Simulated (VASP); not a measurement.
# BaSr (P1) in VASP: a series of runs

BaSr is run at these levels: LDA; tasks: single point.

Program: VASP 6.6.1. These are calculated values, not measurements. Logs are shortened: lines on timing, memory, paths and dates and some standing lists are left out, and cuts for length are marked.

### 1 The cell of the first run

The typed cell holds 2 atoms: a = 4.632 Å, b = 4.632 Å, c = 4.632 Å, α = 60.00°, β = 60.00°, γ = 60.00°.

### 2 Single point, LDA

Contents of INCAR:

```
  PREC = Accurate
  ENCUT = 500
  EDIFF = 1E-6
  ISMEAR = 1
  SIGMA = 0.025
  LREAL = False
  LASPH = True
  NELM = 120
  ALGO = Normal
  ISIF = 2
  LWAVE = False
  LCHARG = False
  NBANDS = 17
  GGA_COMPAT = False
```

Contents of KPOINTS:

```
Automatic mesh
0
Gamma
  5 5 5
```

Contents of POSCAR:

```
BaSr
1.0
    0.0000000000      3.2755019900      3.2755019900
    3.2755019900      0.0000000000      3.2755019900
    3.2755019900      3.2755019900      0.0000000000
Ba Sr
1 1
Direct
    0.4937520000      0.5124590000      0.4952550000
    0.0034370000      0.0043240000     -0.0009060000
```

Potentials or basis: VASP PAW LDA potentials, release 64 (Ba_sv, Sr_sv).

The run is started by

```
cat potpaw_LDA.64/Ba_sv/POTCAR potpaw_LDA.64/Sr_sv/POTCAR > POTCAR
mpirun -np 1 vasp_std > vasp.out
```

OUTCAR:

```text
PREC = Accurate
   ENCUT = 500
   EDIFF = 1E-6
   ISMEAR = 1
   LREAL = False
   LASPH = True
   NELM = 120
   ISIF = 2

 ion  position               nearest neighbor table
   1  0.494  0.512  0.495-   2 3.23   2 3.26   2 3.27   2 3.28   2 3.29   2 3.32
   2  0.003  0.004  0.999-   1 3.23   1 3.26   1 3.27   1 3.28   1 3.29   1 3.32

  LATTYP: Found a face centered cubic cell.
 ALAT       =     6.5510039800

  Lattice vectors:

 A1 = (   0.0000000000,   3.2755019900,   3.2755019900)
 A2 = (   3.2755019900,   0.0000000000,   3.2755019900)
 A3 = (   3.2755019900,   3.2755019900,   0.0000000000)

Analysis of symmetry for initial positions (statically):
=====================================================================
 Subroutine PRICEL returns:
 Original cell was already a primitive cell.

 Routine SETGRP: Setting up the symmetry group for a
 face centered cubic supercell.

 Subroutine GETGRP returns: Found  1 space group operations
 (whereof  1 operations were pure point group operations)
 out of a pool of 48 trial point group operations.

The static configuration has the point symmetry C_1 .

Analysis of symmetry for dynamics (positions and initial velocities):
=====================================================================
 Subroutine PRICEL returns:
 Original cell was already a primitive cell.

 Routine SETGRP: Setting up the symmetry group for a
 face centered cubic supercell.

 Subroutine GETGRP returns: Found  1 space group operations
 (whereof  1 operations were pure point group operations)
 out of a pool of 48 trial point group operations.

The dynamic configuration has the point symmetry C_1 .

 Subroutine INISYM returns: Found  1 space group operations
 (whereof  1 operations are pure point group operations),
 and found     1 'primitive' translations

----------------------------------------------------------------------------------------

                                     Primitive cell

  volume of cell :      70.2852

  direct lattice vectors                    reciprocal lattice vectors
     0.000000000  3.275501990  3.275501990    -0.152648358  0.152648358  0.152648358
     3.275501990  0.000000000  3.275501990     0.152648358 -0.152648358  0.152648358
     3.275501990  3.275501990  0.000000000     0.152648358  0.152648358 -0.152648358

  length of vectors
     4.632259338  4.632259338  4.632259338     0.264394712  0.264394712  0.264394712

  position of ions in fractional coordinates (direct lattice)
     0.493752000  0.512459000  0.495255000
     0.003437000  0.004324000  0.999094000

  ion indices of the primitive-cell ions
   primitive index   ion index
                 1           1
                 2           2

----------------------------------------------------------------------------------------

 KPOINTS: Automatic mesh

Automatic generation of k-mesh.
 Grid dimensions read from file:
 generate k-points for:    5    5    5

 Generating k-lattice:

  Cartesian coordinates                     Fractional coordinates (reciprocal lattice)
    -0.030529672  0.030529672  0.030529672     0.200000000  0.000000000  0.000000000
     0.030529672 -0.030529672  0.030529672     0.000000000  0.200000000  0.000000000
     0.030529672  0.030529672 -0.030529672     0.000000000  0.000000000  0.200000000

  Length of vectors
     0.052878942  0.052878942  0.052878942

  Shift w.r.t. Gamma in fractional coordinates (k-lattice)
     0.000000000  0.000000000  0.000000000

 Subroutine IBZKPT returns following result:
 ===========================================

 Found     63 irreducible k-points:

 Following reciprocal coordinates:
            Coordinates               Weight
  0.000000  0.000000  0.000000      1.000000
  0.200000  0.000000  0.000000      2.000000
  0.000000  0.200000  0.000000      2.000000
  0.000000  0.000000  0.200000      2.000000
  0.200000  0.200000  0.200000      2.000000
  0.400000  0.000000  0.000000      2.000000
[... 16 lines left out ...]
  0.200000  0.400000  0.400000      2.000000
  0.400000  0.000000  0.200000      2.000000
 [... further k-points ...]
   k-points           NKPTS =     63   k-points in BZ     NKDIM =     63   number of bands    NBANDS=     17
   number of dos      NEDOS =    301   number of ions     NIONS =      2
   total plane-waves  NPLWV =  46656
   dimension x,y,z NGX =    36 NGY =   36 NGZ =   36
   dimension x,y,z NGXF=    72 NGYF=   72 NGZF=   72
   ions per type =               1   1
   NGX,Y,Z   is equivalent  to a cutoff of  12.92, 12.92, 12.92 a.u.
   NGXF,Y,Z  is equivalent  to a cutoff of  25.84, 25.84, 25.84 a.u.
 SYSTEM =  unknown system
   PREC   = accura    normal or accurate (medium, high low for compatibility)
   ISTART =      0    job   : 0-new  1-cont  2-samecut
   ICHARG =      2    charge: 1-file 2-atom 10-const
   ISPIN  =      1    spin polarized calculation?
   LNONCOLLINEAR =      F non collinear calculations
   LSORBIT =      F    spin-orbit coupling
   LASPH  =      T    aspherical Exc in radial PAW
   ENCUT  =  500.0 eV  36.75 Ry    6.06 a.u.   8.45  8.45  8.45*2*pi/ulx,y,z
   NELM   =    120;   NELMIN=  2; NELMDL= -5     # of ELM steps
   EDIFF  = 0.1E-05   stopping-criterion for ELM
   LREAL  =      F    real-space projection
   EDIFFG = 0.1E-04   stopping-criterion for IOM
   NSW    =      0    number of steps for IOM
   IBRION =     -1    ionic relax: 0-MD 1-quasi-New 2-CG
   NFREE  =      0    steps in history (QN), initial steepest desc. (CG)
   ISIF   =      2    stress and relaxation
   ISYM   =      2    0-nonsym 1-usesym 2-fastsym
   POTIM  = 0.5000    time-step for ionic-motion
   TEBEG  =    0.0;   TEEND  =   0.0 temperature during run
   PSTRESS=    0.0 pullay stress
   NELECT =      20.0000    total number of electrons
   NUPDOWN=      -1.0000    fix difference up-down
   EMIN   =  10.00;   EMAX   =-10.00  energy-range for DOS
   EFERMI =   0.00;   METHOD = LEGACY
   ISMEAR =     1;   SIGMA  =   0.03  broadening in eV -4-tet -1-fermi 0-gaus
   EFERMI_NEDOS =   21; number of points for ismear=-14 and -15
   IALGO  =     38    algorithm
   IMIX   =      4    mixing-type and parameters
     AMIX     =   0.40;   BMIX     =  1.00
     AMIX_MAG =   1.60;   BMIX_MAG =  1.00
  volume/ion in A,a.u.               =      35.14       237.15
  Fermi-wavevector in a.u.,A,eV,Ry     =   1.076788  2.034835 15.775586  1.159473
  Thomas-Fermi vector in A             =   2.212682
   LORBIT       =      0    0 simple, 1 ext, 2 COOP (PROOUT), +10 PAW based schemes
   GGA     = CA    functional components
   LHFCALC =     F    Hartree Fock is set to
   AEXX    =    0.0000 exact exchange contribution
   IVDW    =     0    specifies the selected vdW correction
   LEPSILON=     F    determine dielectric tensor
   LRPA    =     F    only Hartree local field effects (RPA)
 non-spin polarized calculation
 Methfessel and Paxton  Order N= 1 SIGMA  =   0.03
  energy-cutoff  :      500.00
  volume of cell :       70.29
 maximum number of plane-waves:      1807
 NGX is ok and might be reduce to    36
   NGX = 17   NGY = 17   NGZ = 17

 number of electron      20.0000000 magnetization

 Free energy of the ion-electron system (eV)
  ---------------------------------------------------
  ext. energy  EPLUGINS =         0.00000000
  ---------------------------------------------------
  free energy    TOTEN  =        -2.84345973 eV

  energy without entropy =       -2.84298295  energy(sigma->0) =       -2.84330080

 E-fermi :   3.3720     XC(G=0):  -9.4237

 val. band max:        3.3653794376   @ k =  -0.4000   0.2000   0.0000
 cond. band min:       3.4697792448   @ k =   0.0000   0.0000   0.2000
 fundamental gap:      0.1043998072
 Fermi energy:         3.3719950949

 k-point     1 :       0.0000    0.0000    0.0000
  band No.  band energies     occupation
      1     -32.5591      2.00000
      2     -24.8629      2.00000
      3     -14.7963      2.00000
      4     -14.7954      2.00000
      5     -14.7949      2.00000
      6      -9.9900      2.00000
[... 9 lines left out ...]
     16      11.1132      0.00000
     17      11.1263      0.00000

 k-point     2 :       0.2000    0.0000    0.0000
  band No.  band energies     occupation
      1     -32.5549      2.00000
      2     -24.8656      2.00000
      3     -14.7899      2.00000
      4     -14.7870      2.00000
      5     -14.7862      2.00000
      6     -10.1699      2.00000
[... 9 lines left out ...]
     16       9.6245      0.00000
     17       9.8512      0.00000

 k-point     3 :       0.0000    0.2000    0.0000
  band No.  band energies     occupation
      1     -32.5549      2.00000
      2     -24.8656      2.00000
      3     -14.7903      2.00000
      4     -14.7871      2.00000
      5     -14.7857      2.00000
      6     -10.1698      2.00000
[... 9 lines left out ...]
     16       9.6089      0.00000
     17       9.8472      0.00000

 k-point     4 :       0.0000    0.0000    0.2000
  band No.  band energies     occupation
      1     -32.5549      2.00000
      2     -24.8657      2.00000
      3     -14.7911      2.00000
      4     -14.7867      2.00000
      5     -14.7853      2.00000
      6     -10.1696      2.00000
[... 9 lines left out ...]
     16       9.5805      0.00000
     17       9.8356      0.00000
[... 343 lines left out ...]
      1     -32.5481      2.00000
      2     -24.8619      2.00000
      3     -14.8313      2.00000
      4     -14.8268      2.00000
      5     -14.8194      2.00000
      6     -10.3199      2.00000
[... 9 lines left out ...]
     16       7.5208      0.00000
     17       8.0863      0.00000

 k-point    23 :       0.2000    0.4000    0.4000
  band No.  band energies     occupation
      1     -32.5481      2.00000
      2     -24.8619      2.00000
      3     -14.8314      2.00000
      4     -14.8269      2.00000
      5     -14.8192      2.00000
      6     -10.3214      2.00000
[... 9 lines left out ...]
     16       7.5282      0.00000
     17       8.0952      0.00000

 k-point    24 :       0.4000    0.0000    0.2000
  band No.  band energies     occupation
      1     -32.5481      2.00000
      2     -24.8619      2.00000
      3     -14.8315      2.00000
      4     -14.8269      2.00000
      5     -14.8191      2.00000
      6     -10.3200      2.00000
[... 9 lines left out ...]
     16       7.5208      0.00000
     17       8.0856      0.00000

 [... further k-points ...]
[... 5 lines left out ...]
  --------------------------------------------------------------------------------------
  -------------------------------------------------------------------------------------
  Total        3.7188473      3.7164308      3.7196365      0.0074057     -0.0027745      0.0012262
  in kB       84.7725669     84.7174819     84.7905566      0.1688161     -0.0632462      0.0279512
  external PRESSURE =      84.7602018 kB  Pullay stress =       0.0000000 kB

 VOLUME and BASIS-vectors are now :
 -----------------------------------------------------------------------------
  energy-cutoff  :      500.00
  volume of cell :       70.29
      direct lattice vectors                 reciprocal lattice vectors
     0.000000000  3.275501990  3.275501990    -0.152648358  0.152648358  0.152648358
     3.275501990  0.000000000  3.275501990     0.152648358 -0.152648358  0.152648358
     3.275501990  3.275501990  0.000000000     0.152648358  0.152648358 -0.152648358

 POSITION                                       TOTAL-FORCE (eV/Angst)
 -----------------------------------------------------------------------------------
      3.30077      3.23949      3.29585        -0.003085      0.003758      0.001200
      3.28670      3.28379      0.02542         0.003085     -0.003758     -0.001200
 -----------------------------------------------------------------------------------
    total drift:                               -0.000006     -0.000009      0.000016

  FREE ENERGIE OF THE ION-ELECTRON SYSTEM (eV)
  ---------------------------------------------------
  free  energy   TOTEN  =        -2.8434597310 eV

  energy  without entropy=       -2.8429829471  energy(sigma->0) =       -2.84330080
```

Wall time 72 s (1 thread of Intel Xeon 8481C, shared host); peak memory 0.22 GiB.

Results:

```
Free energy            : -2.8435 eV
Pressure               : 8.5 GPa
Largest force          : 0.005 eV/Å
Band gap on the k mesh : zero (bands 10 and 11 overlap by 0.38 eV)
```

Forces on the atoms (eV/Å):
```
Ba  -0.003  0.004  0.001
Sr   0.003 -0.004 -0.001
```

Caveat: the cell stands under pressure; spin-orbit coupling is left out, which moves the levels of the heavy elements.

### 3 Single point, LDA

Contents of INCAR:

```
PREC = Accurate
ENCUT = 500
EDIFF = 1E-6
ISMEAR = 1
SIGMA = 0.005
LREAL = F
LASPH = T
NELM = 120
ALGO = Normal
ISIF = 2
LWAVE = F
LCHARG = T
LELF = T
LVHAR = T
NBANDS = 17
GGA_COMPAT = F
```

KPOINTS is that of step 2.

POSCAR is that of step 2.

Potentials or basis: VASP PAW LDA potentials, release 64 (Ba_sv, Sr_sv).

The run is started by

```
cat potpaw_LDA.64/Ba_sv/POTCAR potpaw_LDA.64/Sr_sv/POTCAR > POTCAR
mpirun -np 1 vasp_std > vasp.out
```

Wall time 58 s (1 thread of Intel Xeon 8481C, shared host); peak memory 0.22 GiB.

The run converged. Its results:

| Property | Result |
| --- | --- |
| Free energy | -2.8431 eV |
| Pressure | 8.5 GPa |
| Band gap on the k mesh | zero (bands 10 and 11 overlap by 0.37 eV) |

Forces in eV/Å, atoms in the order of the input:
```
Ba  -0.002  0.001  0.001
Sr   0.002 -0.001 -0.001
```

Levels at points of the mesh, in eV from the Fermi level:
| k point | band 6 | band 7 | band 8 | band 9 | band 10 | band 11 | band 12 | band 13 | band 14 | band 15 |
| --- | --- | --- | --- | --- | --- | --- | --- | --- | --- | --- |
| (0.00, 0.00, 0.00) | -13.36 | -13.36 | -13.35 | -3.00 | -0.38 | -0.37 | -0.37 | -0.11 | -0.10 | 4.87 |

Caveat: the cell stands under pressure; spin-orbit coupling is left out, which moves the levels of the heavy elements.

The gap in the log of VASP goes by the Fermi energy; the results here count the filled bands.